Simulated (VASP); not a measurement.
# SiSbSe (P-6m2) in VASP: notebook, part 2 of 3

VASP 6.6.1. Earlier steps stand in the parts before.

### 3 Single point, PBE

This run uses another cell than the first one, of 22.93 Å³/atom.

The input, INCAR:

```
PREC = Accurate
ENCUT = 500
EDIFF = 1E-6
ISMEAR = 0
SIGMA = 0.2
LREAL = F
LASPH = T
NELM = 120
ALGO = Normal
ISIF = 2
LWAVE = F
LCHARG = T
GGA = PE
LELF = T
LVHAR = T
NBANDS = 14
GGA_COMPAT = F
```

The input, KPOINTS:

```
regular mesh
0
Gamma
  5 5 5
```

The input, POSCAR:

```
SiSbSe
1.0
    4.8555933017      0.0000000031      0.0000000000
   -2.4277966535      4.2050671482      0.0000000000
    0.0000000000      0.0000000000      3.3683652638
Si Sb Se
1 1 1
Direct
    0.3333333333      0.6666666667      0.0000000000
    0.6666666667      0.3333333333      0.5000000000
    0.0000000000      0.0000000000      0.5000000000
```

Potentials or basis: VASP PAW PBE potentials, release 64 (Si, Sb, Se).

Command:

```sh
$ cat potpaw_PBE.64/Si/POTCAR potpaw_PBE.64/Sb/POTCAR potpaw_PBE.64/Se/POTCAR > POTCAR
$ mpirun -np 1 vasp_std > vasp.out
```

OUTCAR:

```text
PREC = Accurate
   ENCUT = 500
   EDIFF = 1E-6
   ISMEAR = 0
   LREAL = F
   LASPH = T
   NELM = 120
   ISIF = 2
   GGA = PE

 ion  position               nearest neighbor table
   1  0.333  0.667  0.000-   2 3.27   2 3.27   2 3.27   2 3.27   2 3.27   2 3.27
   2  0.667  0.333  0.500-   3 2.80   3 2.80   3 2.80   1 3.27   1 3.27   1 3.27   1 3.27   1 3.27
                             1 3.27
   3  0.000  0.000  0.500-   2 2.80   2 2.80   2 2.80

  LATTYP: Found a hexagonal cell.
 ALAT       =     4.8555933017
 C/A-ratio  =     0.6937082771

  Lattice vectors:

 A1 = (   4.8555933017,   0.0000000031,   0.0000000000)
 A2 = (  -2.4277966535,   4.2050671482,   0.0000000000)
 A3 = (   0.0000000000,   0.0000000000,   3.3683652638)

Analysis of symmetry for initial positions (statically):
=====================================================================
 Subroutine PRICEL returns:
 Original cell was already a primitive cell.

 Routine SETGRP: Setting up the symmetry group for a
 hexagonal supercell.

 Subroutine GETGRP returns: Found 12 space group operations
 (whereof 12 operations were pure point group operations)
 out of a pool of 24 trial point group operations.

The static configuration has the point symmetry D_3h.

Analysis of symmetry for dynamics (positions and initial velocities):
=====================================================================
 Subroutine PRICEL returns:
 Original cell was already a primitive cell.

 Routine SETGRP: Setting up the symmetry group for a
 hexagonal supercell.

 Subroutine GETGRP returns: Found 12 space group operations
 (whereof 12 operations were pure point group operations)
 out of a pool of 24 trial point group operations.

The dynamic configuration has the point symmetry D_3h.

 Subroutine INISYM returns: Found 12 space group operations
 (whereof 12 operations are pure point group operations),
 and found     1 'primitive' translations

----------------------------------------------------------------------------------------

                                     Primitive cell

  volume of cell :      68.7756

  direct lattice vectors                    reciprocal lattice vectors
     4.855593302  0.000000003  0.000000000     0.205948056  0.118904166  0.000000000
    -2.427796654  4.205067148  0.000000000    -0.000000000  0.237808331  0.000000000
     0.000000000  0.000000000  3.368365264     0.000000000  0.000000000  0.296879917

  length of vectors
     4.855593302  4.855593302  3.368365264     0.237808331  0.237808331  0.296879917

  position of ions in fractional coordinates (direct lattice)
     0.333333333  0.666666667  0.000000000
     0.666666667  0.333333333  0.500000000
     0.000000000  0.000000000  0.500000000

  ion indices of the primitive-cell ions
   primitive index   ion index
                 1           1
                 2           2
                 3           3

----------------------------------------------------------------------------------------

 KPOINTS: regular mesh

Automatic generation of k-mesh.
 Grid dimensions read from file:
 generate k-points for:    5    5    5

 Generating k-lattice:

[... 33 lines left out ...]
   k-points           NKPTS =     15   k-points in BZ     NKDIM =     15   number of bands    NBANDS=     14
   number of dos      NEDOS =    301   number of ions     NIONS =      3
   total plane-waves  NPLWV =  36288
   dimension x,y,z NGX =    36 NGY =   36 NGZ =   28
   dimension x,y,z NGXF=    72 NGYF=   72 NGZF=   56
   ions per type =               1   1   1
   NGX,Y,Z   is equivalent  to a cutoff of  12.33, 12.33, 13.82 a.u.
   NGXF,Y,Z  is equivalent  to a cutoff of  24.65, 24.65, 27.64 a.u.
 SYSTEM =  unknown system
   PREC   = accura    normal or accurate (medium, high low for compatibility)
   ISTART =      0    job   : 0-new  1-cont  2-samecut
   ICHARG =      2    charge: 1-file 2-atom 10-const
   ISPIN  =      1    spin polarized calculation?
   LNONCOLLINEAR =      F non collinear calculations
   LSORBIT =      F    spin-orbit coupling
   LASPH  =      T    aspherical Exc in radial PAW
   ENCUT  =  500.0 eV  36.75 Ry    6.06 a.u.   8.85  8.85  6.14*2*pi/ulx,y,z
   NELM   =    120;   NELMIN=  2; NELMDL= -5     # of ELM steps
   EDIFF  = 0.1E-05   stopping-criterion for ELM
   LREAL  =      F    real-space projection
   EDIFFG = 0.1E-04   stopping-criterion for IOM
   NSW    =      0    number of steps for IOM
   IBRION =     -1    ionic relax: 0-MD 1-quasi-New 2-CG
   NFREE  =      0    steps in history (QN), initial steepest desc. (CG)
   ISIF   =      2    stress and relaxation
   ISYM   =      2    0-nonsym 1-usesym 2-fastsym
   POTIM  = 0.5000    time-step for ionic-motion
   TEBEG  =    0.0;   TEEND  =   0.0 temperature during run
   PSTRESS=    0.0 pullay stress
   NELECT =      15.0000    total number of electrons
   NUPDOWN=      -1.0000    fix difference up-down
   EMIN   =  10.00;   EMAX   =-10.00  energy-range for DOS
   EFERMI =   0.00;   METHOD = LEGACY
   ISMEAR =     0;   SIGMA  =   0.20  broadening in eV -4-tet -1-fermi 0-gaus
   EFERMI_NEDOS =   21; number of points for ismear=-14 and -15
   IALGO  =     38    algorithm
   IMIX   =      4    mixing-type and parameters
     AMIX     =   0.40;   BMIX     =  1.00
     AMIX_MAG =   1.60;   BMIX_MAG =  1.00
  volume/ion in A,a.u.               =      22.93       154.71
  Fermi-wavevector in a.u.,A,eV,Ry     =   0.985433  1.862198 13.212322  0.971078
  Thomas-Fermi vector in A             =   2.116740
   LORBIT       =      0    0 simple, 1 ext, 2 COOP (PROOUT), +10 PAW based schemes
   GGA     = PE    functional components
   LHFCALC =     F    Hartree Fock is set to
   AEXX    =    0.0000 exact exchange contribution
   IVDW    =     0    specifies the selected vdW correction
   LEPSILON=     F    determine dielectric tensor
   LRPA    =     F    only Hartree local field effects (RPA)
 non-spin polarized calculation
 Gauss-broadening in eV      SIGMA  =   0.20
  energy-cutoff  :      500.00
  volume of cell :       68.78
 maximum number of plane-waves:      1759
 NGX is ok and might be reduce to    36
   NGX = 17   NGY = 17   NGZ = 13

 number of electron      15.0000001 magnetization

 Free energy of the ion-electron system (eV)
  ---------------------------------------------------
  ext. energy  EPLUGINS =         0.00000000
  ---------------------------------------------------
  free energy    TOTEN  =       -11.33018589 eV

  energy without entropy =      -11.29348710  energy(sigma->0) =      -11.31183649

 E-fermi :   6.7148     XC(G=0): -10.1070

 val. band max:        6.6946832822   @ k =   0.4000   0.0000   0.4000
 cond. band min:       6.8257765830   @ k =   0.0000   0.0000   0.4000
 fundamental gap:      0.1310933008
 Fermi energy:         6.7148372358

 k-point     1 :       0.0000    0.0000    0.0000
  band No.  band energies     occupation
      1      -7.8337      2.00000
      2      -2.2229      2.00000
      3       1.1272      2.00000
      4       2.1862      2.00000
      5       2.1862      2.00000
      6       4.0098      2.00000
      7       4.0098      2.00000
      8       5.6727      2.00000
      9      10.0095      0.00000
     10      10.8312      0.00000
     11      12.3522      0.00000
     12      12.3642      0.00000
     13      12.3642      0.00000
     14      16.7496      0.00000
[... 224 lines left out ...]
      1      -6.2942      2.00000
      2      -2.5571      2.00000
      3      -0.1511      2.00000
      4       1.7525      2.00000
      5       2.1465      2.00000
      6       3.4520      2.00000
      7       4.7135      2.00000
      8       7.0643      0.01347
      9       7.5479      0.00000
     10       8.4168      0.00000
     11      10.0242      0.00000
     12      11.4051      0.00000
     13      13.4259      0.00000
     14      14.4850      0.00000

------------------------ aborting loop because EDIFF is reached ----------------------------------------

  FORCE on cell =-STRESS in cart. coord.  units (eV):
  Direction    XX          YY          ZZ          XY          YZ          ZX
  --------------------------------------------------------------------------------------
  -------------------------------------------------------------------------------------
  Total       -0.1527458     -0.1527458      0.1781617     -0.0000000      0.0000000      0.0000000
  in kB       -3.5583230     -3.5583230      4.1504056     -0.0000000      0.0000000      0.0000000
  external PRESSURE =      -0.9887468 kB  Pullay stress =       0.0000000 kB

 VOLUME and BASIS-vectors are now :
 -----------------------------------------------------------------------------
  energy-cutoff  :      500.00
  volume of cell :       68.78
      direct lattice vectors                 reciprocal lattice vectors
     4.855593302  0.000000003  0.000000000     0.205948056  0.118904166  0.000000000
    -2.427796654  4.205067148  0.000000000    -0.000000000  0.237808331  0.000000000
     0.000000000  0.000000000  3.368365264     0.000000000  0.000000000  0.296879917

 POSITION                                       TOTAL-FORCE (eV/Angst)
 -----------------------------------------------------------------------------------
     -0.00000      2.80338      0.00000         0.000000     -0.000000      0.000000
      2.42780      1.40169      1.68418        -0.000000     -0.000000      0.000000
      0.00000      0.00000      1.68418        -0.000000      0.000000      0.000000
 -----------------------------------------------------------------------------------
    total drift:                               -0.000000      0.000000     -0.000000

  FREE ENERGIE OF THE ION-ELECTRON SYSTEM (eV)
  ---------------------------------------------------
  free  energy   TOTEN  =       -11.3301858893 eV

  energy  without entropy=      -11.2934871003  energy(sigma->0) =      -11.31183649
```

OSZICAR:

```text
N       E                     dE             d eps       ncg     rms          rms(c)
DAV:   1     0.523030417455E+02    0.52303E+02   -0.53854E+03   420   0.836E+02
DAV:   2    -0.810603165618E+01   -0.60409E+02   -0.55162E+02   586   0.137E+02
DAV:   3    -0.113926060301E+02   -0.32866E+01   -0.32218E+01   498   0.353E+01
DAV:   4    -0.114199686031E+02   -0.27363E-01   -0.27353E-01   522   0.396E+00
DAV:   5    -0.114202801048E+02   -0.31150E-03   -0.31149E-03   516   0.428E-01    0.430E+00
DAV:   6    -0.113339771289E+02    0.86303E-01   -0.14746E-01   510   0.230E+00    0.262E+00
DAV:   7    -0.113308310993E+02    0.31460E-02   -0.37521E-02   546   0.106E+00    0.105E+00
DAV:   8    -0.113301394685E+02    0.69163E-03   -0.37975E-03   534   0.355E-01    0.170E-01
DAV:   9    -0.113301786742E+02   -0.39206E-04   -0.24193E-04   552   0.104E-01    0.627E-02
DAV:  10    -0.113301912046E+02   -0.12530E-04   -0.75931E-05   522   0.602E-02    0.153E-02
DAV:  11    -0.113301861437E+02    0.50608E-05   -0.16130E-05   528   0.299E-02    0.671E-03
DAV:  12    -0.113301858893E+02    0.25441E-06   -0.26216E-06   508   0.123E-02
   1 F= -.11330186E+02 E0= -.11311836E+02  d E =-.366988E-01
```

stdout:

```text
POSCAR found type information on POSCAR SiSbSe
 POSCAR found :  3 types and       3 ions
 scaLAPACK will be used
 LDA part: xc-table for (Slater+PW92), standard interpolation
 POSCAR, INCAR and KPOINTS ok, starting setup
 FFT: planning ... GRIDC
 FFT: planning ... GRID_SOFT
 FFT: planning ... GRID
 WAVECAR not read
 entering main loop
```

Wall time 22 s (1 thread of Intel Xeon (Emerald Rapids), shared host); peak memory 0.18 GiB.

Results:

```yaml
Free_energy: -11.3302 eV
Pressure: -0.1 GPa
Band_gap_on_the_k_mesh: zero (an odd number of electrons rules out a gap without spin polarisation)
```

Stress tensor (GPa, compression positive):
```
-0.36  0.00  0.00
 0.00 -0.36  0.00
 0.00  0.00  0.42
```

Caveat: the k points lie up to 0.37 Å⁻¹ apart, too coarse for converged energies and pressures of a metal; spin-orbit coupling is left out, which moves the levels of the heavy elements; an odd number of electrons without spin polarisation forces a metal; a magnetic or distorted state may lie lower.

(Continued in part 3 of 3.)

The gap in the log of VASP goes by the Fermi energy; the results here count the filled bands.